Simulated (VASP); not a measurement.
# TaTe (Fm-3m) in VASP: notebook

The runs below take TaTe through relaxation of cell and atoms, single point, with PBE.

All numbers are computed with VASP 6.6.1; they aren't measurements. Logs are shortened: lines on timing, memory, paths and dates and some standing lists are left out, and cuts for length are marked.

### 1 The cell of the first run

It takes space group Fm-3m (No. 225, cubic). Conventional cell: a = 5.861 Å, b = 5.861 Å, c = 5.861 Å, α = 90.00°, β = 90.00°, γ = 90.00°. Ta (site symmetry m-3m) has 6 Te at 2.93 Å within 3.9 Å. Within 3.9 Å of Te (site symmetry m-3m) lie 6 Ta at 2.93 Å.

### 2 Relaxation of cell and atoms, PBE

INCAR

```
  PREC = Accurate
  ENCUT = 500
  EDIFF = 1E-7
  ISMEAR = 0
  SIGMA = 0.1
  LREAL = False
  LASPH = True
  NELM = 120
  ALGO = Normal
  ISIF = 3
  LWAVE = False
  LCHARG = False
  GGA = PE
  IBRION = 2
  NSW = 90
  EDIFFG = -0.04
  GGA_COMPAT = False
  NELMIN = 4
```

KPOINTS

```
Automatic mesh
0
Gamma
  6 6 6
```

POSCAR

```
TaTe
1.0
    0.0000000000      2.9306985629      2.9306985629
    2.9306985629      0.0000000000      2.9306985629
    2.9306985629      2.9306985629      0.0000000000
Ta Te
1 1
Direct
    0.0000000000      0.0000000000      0.0000000000
    0.5000000000      0.5000000000      0.5000000000
```

Potentials or basis: VASP PAW PBE potentials, release 64 (Ta_pv, Te).

Started as:

```bash
$ cat potpaw_PBE.64/Ta_pv/POTCAR potpaw_PBE.64/Te/POTCAR > POTCAR
$ mpirun -np 1 vasp_std > vasp.out
```

OUTCAR:

```text
PREC = Accurate
   ENCUT = 500
   EDIFF = 1E-7
   ISMEAR = 0
   LREAL = False
   LASPH = True
   NELM = 120
   ISIF = 3
   GGA = PE
   IBRION = 2
   NSW = 90
   EDIFFG = -0.04
   NELMIN = 4

 ion  position               nearest neighbor table
   1  0.000  0.000  0.000-   2 2.93   2 2.93   2 2.93   2 2.93   2 2.93   2 2.93
   2  0.500  0.500  0.500-   1 2.93   1 2.93   1 2.93   1 2.93   1 2.93   1 2.93

  LATTYP: Found a face centered cubic cell.
 ALAT       =     5.8613971258

  Lattice vectors:

 A1 = (   0.0000000000,   2.9306985629,   2.9306985629)
 A2 = (   2.9306985629,   0.0000000000,   2.9306985629)
 A3 = (   2.9306985629,   2.9306985629,   0.0000000000)

Analysis of symmetry for initial positions (statically):
=====================================================================
 Subroutine PRICEL returns:
 Original cell was already a primitive cell.

 Routine SETGRP: Setting up the symmetry group for a
 face centered cubic supercell.

 Subroutine GETGRP returns: Found 48 space group operations
 (whereof 48 operations were pure point group operations)
 out of a pool of 48 trial point group operations.

The static configuration has the point symmetry O_h .

Analysis of symmetry for dynamics (positions and initial velocities):
=====================================================================
 Subroutine PRICEL returns:
 Original cell was already a primitive cell.

 Routine SETGRP: Setting up the symmetry group for a
 face centered cubic supercell.

 Subroutine GETGRP returns: Found 48 space group operations
 (whereof 48 operations were pure point group operations)
 out of a pool of 48 trial point group operations.

The dynamic configuration has the point symmetry O_h .

 Subroutine INISYM returns: Found 48 space group operations
 (whereof 48 operations are pure point group operations),
 and found     1 'primitive' translations

----------------------------------------------------------------------------------------

                                     Primitive cell

  volume of cell :      50.3435

  direct lattice vectors                    reciprocal lattice vectors
     0.000000000  2.930698563  2.930698563    -0.170607788  0.170607788  0.170607788
     2.930698563  0.000000000  2.930698563     0.170607788 -0.170607788  0.170607788
     2.930698563  2.930698563  0.000000000     0.170607788  0.170607788 -0.170607788

  length of vectors
     4.144633655  4.144633655  4.144633655     0.295501358  0.295501358  0.295501358

[... 64 lines left out ...]
   ICHARG =      2    charge: 1-file 2-atom 10-const
   ISPIN  =      1    spin polarized calculation?
   LNONCOLLINEAR =      F non collinear calculations
   LSORBIT =      F    spin-orbit coupling
   LASPH  =      T    aspherical Exc in radial PAW
   ENCUT  =  500.0 eV  36.75 Ry    6.06 a.u.   7.56  7.56  7.56*2*pi/ulx,y,z
   NELM   =    120;   NELMIN=  4; NELMDL= -5     # of ELM steps
   EDIFF  = 0.1E-06   stopping-criterion for ELM
   LREAL  =      F    real-space projection
   EDIFFG = -.4E-01   stopping-criterion for IOM
   NSW    =     90    number of steps for IOM
   IBRION =      2    ionic relax: 0-MD 1-quasi-New 2-CG
   NFREE  =      1    steps in history (QN), initial steepest desc. (CG)
   ISIF   =      3    stress and relaxation
   ISYM   =      2    0-nonsym 1-usesym 2-fastsym
   POTIM  = 0.5000    time-step for ionic-motion
   TEBEG  =    0.0;   TEEND  =   0.0 temperature during run
   PSTRESS=    0.0 pullay stress
   NELECT =      17.0000    total number of electrons
   NUPDOWN=      -1.0000    fix difference up-down
   EMIN   =  10.00;   EMAX   =-10.00  energy-range for DOS
   EFERMI =   0.00;   METHOD = LEGACY
   ISMEAR =     0;   SIGMA  =   0.10  broadening in eV -4-tet -1-fermi 0-gaus
   EFERMI_NEDOS =   21; number of points for ismear=-14 and -15
   IALGO  =     38    algorithm
   IMIX   =      4    mixing-type and parameters
     AMIX     =   0.40;   BMIX     =  1.00
     AMIX_MAG =   1.60;   BMIX_MAG =  1.00
  volume/ion in A,a.u.               =      25.17       169.87
  Fermi-wavevector in a.u.,A,eV,Ry     =   1.140013  2.154313 17.682550  1.299631
  Thomas-Fermi vector in A             =   2.276716
   LORBIT       =      0    0 simple, 1 ext, 2 COOP (PROOUT), +10 PAW based schemes
   GGA     = PE    functional components
   LHFCALC =     F    Hartree Fock is set to
   AEXX    =    0.0000 exact exchange contribution
   IVDW    =     0    specifies the selected vdW correction
   LEPSILON=     F    determine dielectric tensor
   LRPA    =     F    only Hartree local field effects (RPA)
 conjugate gradient relaxation of ions
 non-spin polarized calculation
 Gauss-broadening in eV      SIGMA  =   0.10
  energy-cutoff  :      500.00
  volume of cell :       50.34
 maximum number of plane-waves:      1303
   NGX = 15   NGY = 15   NGZ = 15

--------------------------------------- Ionic step        1  -------------------------------------------

 number of electron      16.9999997 magnetization

 Free energy of the ion-electron system (eV)
  ---------------------------------------------------
  ext. energy  EPLUGINS =         0.00000000
  ---------------------------------------------------
  free energy    TOTEN  =       -13.25446646 eV

  energy without entropy =      -13.22828267  energy(sigma->0) =      -13.24137456

------------------------ aborting loop because EDIFF is reached ----------------------------------------

  FORCE on cell =-STRESS in cart. coord.  units (eV):
  Direction    XX          YY          ZZ          XY          YZ          ZX
  --------------------------------------------------------------------------------------
  -------------------------------------------------------------------------------------
  Total       -2.4735758     -2.4735758     -2.4735758     -0.0000000      0.0000000      0.0000000
  in kB      -78.7213186    -78.7213186    -78.7213186     -0.0000000      0.0000000      0.0000000
  external PRESSURE =     -78.7213186 kB  Pullay stress =       0.0000000 kB
[... 59 lines left out ...]
--------------------------------------- Ionic step        3  -------------------------------------------

 number of electron      17.0000001 magnetization

 Free energy of the ion-electron system (eV)
  ---------------------------------------------------
  ext. energy  EPLUGINS =         0.00000000
  ---------------------------------------------------
  free energy    TOTEN  =       -13.37022418 eV

  energy without entropy =      -13.35107280  energy(sigma->0) =      -13.36064849

 E-fermi :   8.2933     XC(G=0): -11.0848

 val. band max:        8.2696756319   @ k =  -0.3333   0.3333   0.1667
 cond. band min:       8.3595229126   @ k =  -0.3333   0.1667   0.0000
 fundamental gap:      0.0898472808
 Fermi energy:         8.2933066583

 k-point     1 :       0.0000    0.0000    0.0000
  band No.  band energies     occupation
      1     -27.0460      2.00000
      2     -27.0460      2.00000
      3     -27.0460      2.00000
      4      -5.9960      2.00000
      5       6.5400      2.00000
      6       6.5400      2.00000
      7       6.5400      2.00000
      8       6.8966      2.00000
      9       6.8966      2.00000
     10       6.8966      2.00000
     11       7.3625      2.00000
     12       7.3625      2.00000
[... 252 lines left out ...]
  FREE ENERGIE OF THE ION-ELECTRON SYSTEM (eV)
  ---------------------------------------------------
  free  energy   TOTEN  =       -13.3702241844 eV

  energy  without entropy=      -13.3510728050  energy(sigma->0) =      -13.36064849

 reached required accuracy - stopping structural energy minimisation
```

OSZICAR:

```text
N       E                     dE             d eps       ncg     rms          rms(c)
DAV:   1     0.925805096177E+02    0.92581E+02   -0.81081E+03   384   0.119E+03
DAV:   2    -0.100141628630E+02   -0.10259E+03   -0.98635E+02   468   0.273E+02
DAV:   3    -0.137352028883E+02   -0.37210E+01   -0.36091E+01   496   0.476E+01
[... 30 lines left out ...]
DAV:   5    -0.133700617820E+02   -0.53880E-03   -0.14660E-03   496   0.349E-01    0.221E-01
DAV:   6    -0.133702227564E+02   -0.16097E-03   -0.42817E-04   444   0.164E-01    0.257E-02
DAV:   7    -0.133702226072E+02    0.14920E-06   -0.18276E-05   428   0.331E-02    0.147E-02
DAV:   8    -0.133702242296E+02   -0.16224E-05   -0.13002E-06   432   0.865E-03    0.202E-03
DAV:   9    -0.133702241844E+02    0.45177E-07   -0.69699E-08   264   0.195E-03
   3 F= -.13370224E+02 E0= -.13360648E+02  d E =-.115758E+00
```

CONTCAR:

```text
TaTe
   1.00000000000000
    -0.0000000000000000    2.8462236320718444    2.8462236320718444
     2.8462236320718444    0.0000000000000000    2.8462236320718444
     2.8462236320718444    2.8462236320718444   -0.0000000000000000
  Ta              Te
     1     1
Direct
     0.0000000000000000    0.0000000000000000    0.0000000000000000
     0.5000000000000000    0.5000000000000000    0.5000000000000000

  0.00000000E+00  0.00000000E+00  0.00000000E+00
  0.00000000E+00  0.00000000E+00  0.00000000E+00
```

Run time: 29 s. Hardware: 1 thread of Intel Xeon (Emerald Rapids), shared host; peak memory 0.18 GiB.

What came out:

| Property | Result |
| --- | --- |
| Free energy | -13.3702 eV |
| Relaxed volume | 23.06 Å³/atom |
| Relaxed cell | a = 4.025 Å, b = 4.025 Å, c = 4.025 Å, α = 60.00°, β = 60.00°, γ = 60.00° |
| Space group after relaxing (to 0.1 Å) | Fm-3m (No. 225) |
| Energy gained by relaxing | 57.9 meV/atom |
| Ionic steps | 3 |
| Pressure after relaxing | -0.2 GPa |

Step by step:
| step | energy change (eV) | largest force (eV/Å) | pressure (GPa) | volume (Å³) |
| --- | --- | --- | --- | --- |
| 1 | 0.0000 | 0.0000 | -7.87 | 50.34 |
| 2 | 0.0382 | 0.0000 | 12.87 | 41.86 |
| 3 | -0.1158 | 0.0000 | -0.19 | 46.11 |

Final structure:
```
Ta Te
1.0
     0.00000    2.84622    2.84622
     2.84622    0.00000    2.84622
     2.84622    2.84622    0.00000
Ta Te
1 1
Direct
  0.00000 0.00000 0.00000
  0.50000 0.50000 0.50000
```

Caveat: the highest band is partly filled, so the run has too few bands; spin-orbit coupling is left out, which moves the levels of the heavy elements.

### 3 Single point, PBE

This run uses another cell than the first one, of 23.04 Å³/atom.

INCAR

```
SYSTEM = TaTe
  PREC = Accurate
  ENCUT = 500
  EDIFF = 1E-6
  ISMEAR = 0
  SIGMA = 0.1
  LREAL = .False.
  LASPH = .True.
  NELM = 120
  ALGO = Normal
  ISIF = 2
  LWAVE = .False.
  LCHARG = .False.
  GGA = PE
  NBANDS = 16
  GGA_COMPAT = .False.
```

KPOINTS

```
regular mesh
0
Gamma
  6 6 6
  0 0 0
```

POSCAR

```
TaTe
1.0
    0.0000000000      2.8453647116      2.8453647116
    2.8453647116      0.0000000000      2.8453647116
    2.8453647116      2.8453647116      0.0000000000
Ta Te
1 1
Direct
    0.0000000000      0.0000000000      0.0000000000
    0.5000000000      0.5000000000      0.5000000000
```

Potentials or basis: VASP PAW PBE potentials, release 64 (Ta_pv, Te).

Started as:

```bash
$ cat potpaw_PBE.64/Ta_pv/POTCAR potpaw_PBE.64/Te/POTCAR > POTCAR
$ mpirun -np 1 vasp_std > vasp.out
```

Run time: 19 s. Hardware: 1 thread of Intel Xeon (Emerald Rapids), shared host; peak memory 0.17 GiB.

It converged, with:

| Item | Value |
| --- | --- |
| Free energy | -13.3696 eV |
| Pressure | -0.1 GPa |
| Band gap on the k mesh | zero (an odd number of electrons rules out a gap without spin polarisation) |

Levels at points of the mesh, in eV from the Fermi level:
```
           k point  band 6  band 7  band 8  band 9  band 10  band 11  band 12  band 13
(0.00, 0.00, 0.00)   -1.75   -1.75   -1.40   -1.40    -1.40    -0.93    -0.93     2.05
(0.50, 0.00, 0.00)   -4.79   -4.79    0.45    0.45     0.56     1.94     4.60     4.60
(0.50, 0.50, 0.00)   -3.53   -3.53   -2.97   -0.39    -0.07     1.17     1.17     2.76
```

Caveat: spin-orbit coupling is left out, which moves the levels of the heavy elements; an odd number of electrons without spin polarisation forces a metal; a magnetic or distorted state may lie lower.

The gap in the log of VASP goes by the Fermi energy; the results here count the filled bands.